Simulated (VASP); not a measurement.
# LiBe (Pm-3m) in VASP: notebook

LiBe is run at these levels: PBE; tasks: single point, relaxation of cell and atoms.

Program: VASP 6.6.1. These are calculated values, not measurements. Logs are shortened: lines on timing, memory, paths and dates and some standing lists are left out, and cuts for length are marked.

### Step 1. The cell of the first run

The structure is cubic, space group Pm-3m (No. 221). The conventional cell has a = 2.816 Å, b = 2.816 Å, c = 2.816 Å, α = 90.00°, β = 90.00°, γ = 90.00°. Li (site symmetry m-3m) has 8 Be at 2.44 Å and 6 Li at 2.82 Å within 3.2 Å. Within 3.2 Å of Be (site symmetry m-3m) lie 8 Li at 2.44 Å and 6 Be at 2.82 Å.

### Step 2. Single point, PBE

Contents of INCAR:

```
PREC = Accurate
ENCUT = 520
EDIFF = 1E-7
ISMEAR = -1
SIGMA = 0.1
LREAL = False
LASPH = True
NELM = 100
ALGO = Normal
ISIF = 2
LWAVE = False
LCHARG = False
GGA = PE
NBANDS = 10
```

Contents of KPOINTS:

```
Automatic mesh
0
Gamma
  16 16 16
```

Contents of POSCAR:

```
LiBe
1.0
    2.8155166267      0.0000000000      0.0000000000
    0.0000000000      2.8155166267      0.0000000000
    0.0000000000      0.0000000000      2.8155166267
Li Be
1 1
Direct
    0.0000000000      0.0000000000      0.0000000000
    0.5000000000      0.5000000000      0.5000000000
```

Potentials or basis: VASP PAW PBE potentials, release 64 (Li_sv, Be).

On the command line:

```
cat potpaw_PBE.64/Li_sv/POTCAR potpaw_PBE.64/Be/POTCAR > POTCAR
mpirun -np 1 vasp_std > vasp.out
```

OUTCAR:

```text
PREC = Accurate
   ENCUT = 520
   EDIFF = 1E-7
   ISMEAR = -1
   LREAL = False
   LASPH = True
   NELM = 100
   ISIF = 2
   GGA = PE

 ion  position               nearest neighbor table
   1  0.000  0.000  0.000-   2 2.44   2 2.44   2 2.44   2 2.44   2 2.44   2 2.44   2 2.44   2 2.44

   2  0.500  0.500  0.500-   1 2.44   1 2.44   1 2.44   1 2.44   1 2.44   1 2.44   1 2.44   1 2.44

  LATTYP: Found a simple cubic cell.
 ALAT       =     2.8155166267

  Lattice vectors:

 A1 = (   2.8155166267,   0.0000000000,   0.0000000000)
 A2 = (   0.0000000000,   2.8155166267,   0.0000000000)
 A3 = (   0.0000000000,   0.0000000000,   2.8155166267)

Analysis of symmetry for initial positions (statically):
=====================================================================
 Subroutine PRICEL returns:
 Original cell was already a primitive cell.

 Routine SETGRP: Setting up the symmetry group for a
 simple cubic supercell.

 Subroutine GETGRP returns: Found 48 space group operations
 (whereof 48 operations were pure point group operations)
 out of a pool of 48 trial point group operations.

The static configuration has the point symmetry O_h .

Analysis of symmetry for dynamics (positions and initial velocities):
=====================================================================
 Subroutine PRICEL returns:
 Original cell was already a primitive cell.

 Routine SETGRP: Setting up the symmetry group for a
 simple cubic supercell.

 Subroutine GETGRP returns: Found 48 space group operations
 (whereof 48 operations were pure point group operations)
 out of a pool of 48 trial point group operations.

The dynamic configuration has the point symmetry O_h .

 Subroutine INISYM returns: Found 48 space group operations
 (whereof 48 operations are pure point group operations),
 and found     1 'primitive' translations

----------------------------------------------------------------------------------------

                                     Primitive cell

  volume of cell :      22.3190

  direct lattice vectors                    reciprocal lattice vectors
     2.815516627  0.000000000  0.000000000     0.355174603  0.000000000  0.000000000
     0.000000000  2.815516627  0.000000000     0.000000000  0.355174603  0.000000000
     0.000000000  0.000000000  2.815516627     0.000000000  0.000000000  0.355174603

  length of vectors
     2.815516627  2.815516627  2.815516627     0.355174603  0.355174603  0.355174603

  position of ions in fractional coordinates (direct lattice)
     0.000000000  0.000000000  0.000000000
     0.500000000  0.500000000  0.500000000

  ion indices of the primitive-cell ions
   primitive index   ion index
                 1           1
                 2           2

----------------------------------------------------------------------------------------

 KPOINTS: Automatic mesh

Automatic generation of k-mesh.
 Grid dimensions read from file:
 generate k-points for:   16   16   16

 Generating k-lattice:

  Cartesian coordinates                     Fractional coordinates (reciprocal lattice)
     0.022198413  0.000000000  0.000000000     0.062500000  0.000000000  0.000000000
     0.000000000  0.022198413  0.000000000     0.000000000  0.062500000  0.000000000
     0.000000000  0.000000000  0.022198413     0.000000000  0.000000000  0.062500000

  Length of vectors
     0.022198413  0.022198413  0.022198413

  Shift w.r.t. Gamma in fractional coordinates (k-lattice)
     0.000000000  0.000000000  0.000000000

 Subroutine IBZKPT returns following result:
 ===========================================

 Found    165 irreducible k-points:

 Following reciprocal coordinates:
            Coordinates               Weight
  0.000000  0.000000  0.000000      1.000000
  0.062500  0.000000  0.000000      6.000000
  0.125000  0.000000  0.000000      6.000000
  0.187500  0.000000  0.000000      6.000000
  0.250000  0.000000  0.000000      6.000000
  0.312500  0.000000  0.000000      6.000000
[... 16 lines left out ...]
  0.437500  0.125000  0.000000     24.000000
  0.500000  0.125000  0.000000     12.000000
 [... further k-points ...]
   k-points           NKPTS =    165   k-points in BZ     NKDIM =    165   number of bands    NBANDS=     10
   number of dos      NEDOS =    301   number of ions     NIONS =      2
   total plane-waves  NPLWV =  13824
   dimension x,y,z NGX =    24 NGY =   24 NGZ =   24
   dimension x,y,z NGXF=    48 NGYF=   48 NGZF=   48
   ions per type =               1   1
   NGX,Y,Z   is equivalent  to a cutoff of  14.17, 14.17, 14.17 a.u.
   NGXF,Y,Z  is equivalent  to a cutoff of  28.34, 28.34, 28.34 a.u.
 SYSTEM =  unknown system
   PREC   = accura    normal or accurate (medium, high low for compatibility)
   ISTART =      0    job   : 0-new  1-cont  2-samecut
   ICHARG =      2    charge: 1-file 2-atom 10-const
   ISPIN  =      1    spin polarized calculation?
   LNONCOLLINEAR =      F non collinear calculations
   LSORBIT =      F    spin-orbit coupling
   LASPH  =      T    aspherical Exc in radial PAW
   ENCUT  =  520.0 eV  38.22 Ry    6.18 a.u.   5.23  5.23  5.23*2*pi/ulx,y,z
   NELM   =    100;   NELMIN=  2; NELMDL= -5     # of ELM steps
   EDIFF  = 0.1E-06   stopping-criterion for ELM
   LREAL  =      F    real-space projection
   EDIFFG = 0.1E-05   stopping-criterion for IOM
   NSW    =      0    number of steps for IOM
   IBRION =     -1    ionic relax: 0-MD 1-quasi-New 2-CG
   NFREE  =      0    steps in history (QN), initial steepest desc. (CG)
   ISIF   =      2    stress and relaxation
   ISYM   =      2    0-nonsym 1-usesym 2-fastsym
   POTIM  = 0.5000    time-step for ionic-motion
   TEBEG  =    0.0;   TEEND  =   0.0 temperature during run
   PSTRESS=    0.0 pullay stress
   NELECT =       5.0000    total number of electrons
   NUPDOWN=      -1.0000    fix difference up-down
   EMIN   =  10.00;   EMAX   =-10.00  energy-range for DOS
   EFERMI =   0.00;   METHOD = LEGACY
   ISMEAR =    -1;   SIGMA  =   0.10  broadening in eV -4-tet -1-fermi 0-gaus
   EFERMI_NEDOS =   21; number of points for ismear=-14 and -15
   IALGO  =     38    algorithm
   IMIX   =      4    mixing-type and parameters
     AMIX     =   0.40;   BMIX     =  1.00
     AMIX_MAG =   1.60;   BMIX_MAG =  1.00
  volume/ion in A,a.u.               =      11.16        75.31
  Fermi-wavevector in a.u.,A,eV,Ry     =   0.994275  1.878908 13.450499  0.988584
  Thomas-Fermi vector in A             =   2.126215
   LORBIT       =      0    0 simple, 1 ext, 2 COOP (PROOUT), +10 PAW based schemes
   GGA     = PE    functional components
   LHFCALC =     F    Hartree Fock is set to
   AEXX    =    0.0000 exact exchange contribution
   IVDW    =     0    specifies the selected vdW correction
   LEPSILON=     F    determine dielectric tensor
   LRPA    =     F    only Hartree local field effects (RPA)
 non-spin polarized calculation
  energy-cutoff  :      520.00
  volume of cell :       22.32
 maximum number of plane-waves:       624
 NGX is ok and might be reduce to    24

 number of electron       5.0000005 magnetization

 Free energy of the ion-electron system (eV)
  ---------------------------------------------------
  ext. energy  EPLUGINS =         0.00000000
  ---------------------------------------------------
  free energy    TOTEN  =        -4.95610129 eV

  energy without entropy =       -4.93909566  energy(sigma->0) =       -4.94759848

 E-fermi :   2.8892     XC(G=0):  -9.1394

 val. band max:        2.8044393537   @ k =   0.5000   0.4375   0.2500
 cond. band min:       2.9070573519   @ k =   0.5000   0.5000   0.2500
 fundamental gap:      0.1026179982
 Fermi energy:         2.8891993727

 k-point     1 :       0.0000    0.0000    0.0000
  band No.  band energies     occupation
      1     -41.7858      2.00000
      2      -3.6136      2.00000
      3       9.0407      0.00000
      4       9.0407      0.00000
      5       9.0407      0.00000
      6      13.5706      0.00000
      7      13.5706      0.00000
      8      21.4876      0.00000
      9      22.5519      0.00000
     10      22.5519      0.00000

 k-point     2 :       0.0625    0.0000    0.0000
  band No.  band energies     occupation
      1     -41.7850      2.00000
      2      -3.5636      2.00000
      3       8.4026      0.00000
      4       9.1043      0.00000
      5       9.1043      0.00000
      6      13.6439      0.00000
      7      14.3045      0.00000
      8      21.4859      0.00000
      9      22.2913      0.00000
     10      22.2915      0.00000

 k-point     3 :       0.1250    0.0000    0.0000
  band No.  band energies     occupation
      1     -41.7829      2.00000
      2      -3.4133      2.00000
      3       7.1076      0.00000
      4       9.2937      0.00000
      5       9.2937      0.00000
      6      13.8636      0.00000
      7      15.8481      0.00000
      8      21.5162      0.00000
      9      21.5563      0.00000
     10      21.5563      0.00000

 k-point     4 :       0.1875    0.0000    0.0000
  band No.  band energies     occupation
      1     -41.7797      2.00000
      2      -3.1627      2.00000
      3       5.7022      0.00000
      4       9.6044      0.00000
      5       9.6044      0.00000
      6      14.2292      0.00000
      7      17.4824      0.00000
      8      20.4889      0.00000
      9      20.4889      0.00000
     10      21.6886      0.00000

 k-point     5 :       0.2500    0.0000    0.0000
  band No.  band energies     occupation
      1     -41.7760      2.00000
      2      -2.8126      2.00000
      3       4.3474      0.00000
      4      10.0263      0.00000
      5      10.0263      0.00000
      6      14.7393      0.00000
      7      18.6268      0.00000
      8      19.2691      0.00000
      9      19.2691      0.00000
     10      21.6293      0.00000

 k-point     6 :       0.3125    0.0000    0.0000
  band No.  band energies     occupation
      1     -41.7724      2.00000
      2      -2.3659      2.00000
      3       3.0970      0.22260
      4      10.5387      0.00000
      5      10.5387      0.00000
      6      15.3911      0.00000
      7      18.0471      0.00000
      8      18.0471      0.00000
      9      19.0419      0.00000
     10      21.4276      0.00000
[... 183 lines left out ...]
 k-point    21 :       0.3125    0.1250    0.0000
  band No.  band energies     occupation
      1     -41.7697      2.00000
      2      -2.1603      2.00000
      3       3.2155      0.07373
      4       8.9730      0.00000
      5      10.7724      0.00000
      6      15.8749      0.00000
      7      17.4178      0.00000
      8      18.1925      0.00000
      9      19.4965      0.00000
     10      21.2635      0.00000

 k-point    22 :       0.3750    0.1250    0.0000
  band No.  band energies     occupation
      1     -41.7666      2.00000
      2      -1.6249      2.00000
      3       2.1233      1.99906
      4       9.5309      0.00000
      5      11.3171      0.00000
      6      14.9524      0.00000
      7      17.1627      0.00000
      8      17.8680      0.00000
      9      19.4894      0.00000
     10      21.0320      0.00000

 k-point    23 :       0.4375    0.1250    0.0000
  band No.  band energies     occupation
      1     -41.7646      2.00000
      2      -1.0504      2.00000
      3       1.2095      2.00000
      4      10.0435      0.00000
      5      11.7949      0.00000
      6      14.1367      0.00000
      7      16.3730      0.00000
      8      18.4045      0.00000
      9      19.5800      0.00000
     10      20.6952      0.00000

 k-point    24 :       0.5000    0.1250    0.0000
  band No.  band energies     occupation
      1     -41.7639      2.00000
      2      -0.7064      2.00000
      3       0.7516      2.00000
      4      10.2760      0.00000
      5      12.0022      0.00000
      6      13.7968      0.00000
      7      16.0587      0.00000
      8      18.6219      0.00000
      9      19.8511      0.00000
     10      20.3154      0.00000

 [... further k-points ...]

------------------------ aborting loop because EDIFF is reached ----------------------------------------

  FORCE on cell =-STRESS in cart. coord.  units (eV):
  Direction    XX          YY          ZZ          XY          YZ          ZX
  --------------------------------------------------------------------------------------
  -------------------------------------------------------------------------------------
  Total       -0.0039901     -0.0039901     -0.0039901      0.0000000      0.0000000     -0.0000000
  in kB       -0.2864337     -0.2864337     -0.2864337      0.0000000      0.0000000     -0.0000000
  external PRESSURE =      -0.2864337 kB  Pullay stress =       0.0000000 kB

 VOLUME and BASIS-vectors are now :
 -----------------------------------------------------------------------------
  energy-cutoff  :      520.00
  volume of cell :       22.32
      direct lattice vectors                 reciprocal lattice vectors
     2.815516627  0.000000000  0.000000000     0.355174603  0.000000000  0.000000000
     0.000000000  2.815516627  0.000000000     0.000000000  0.355174603  0.000000000
     0.000000000  0.000000000  2.815516627     0.000000000  0.000000000  0.355174603

 POSITION                                       TOTAL-FORCE (eV/Angst)
 -----------------------------------------------------------------------------------
      0.00000      0.00000      0.00000         0.000000      0.000000      0.000000
      1.40776      1.40776      1.40776         0.000000      0.000000      0.000000
 -----------------------------------------------------------------------------------
    total drift:                                0.000000      0.000000      0.000000

  FREE ENERGIE OF THE ION-ELECTRON SYSTEM (eV)
  ---------------------------------------------------
  free  energy   TOTEN  =        -4.9561012931 eV

  energy  without entropy=       -4.9390956610  energy(sigma->0) =       -4.94759848
```

Run time: 12 s. Hardware: 1 thread of Intel Xeon 8481C, shared host; peak memory 0.16 GiB.

What came out:

| Item | Value |
| --- | --- |
| Free energy | -4.9561 eV |
| Band gap on the k mesh | zero (an odd number of electrons rules out a gap without spin polarisation) |

Levels at points of the mesh, in eV from the Fermi level:
| k point | band 1 | band 2 | band 3 | band 4 | band 5 | band 6 | band 7 |
| --- | --- | --- | --- | --- | --- | --- | --- |
| (0.00, 0.00, 0.00) | -44.67 | -6.50 | 6.15 | 6.15 | 6.15 | 10.68 | 10.68 |
| (0.50, 0.00, 0.00) | -44.66 | -3.82 | -2.28 | 8.92 | 8.92 | 12.89 | 12.89 |
| (0.50, 0.50, 0.00) | -44.64 | -1.09 | -1.09 | 1.30 | 6.04 | 10.66 | 15.89 |
| (0.50, 0.50, 0.50) | -44.62 | 2.38 | 2.38 | 2.38 | 4.99 | 4.99 | 4.99 |

Caveat: the cutoff is under 1.25 times the usual one of these potentials, so pressure, stress and relaxed cells hold a basis-set (Pulay) error.

[end of part 1 of 2]

The gap in the log of VASP goes by the Fermi energy; the results here count the filled bands.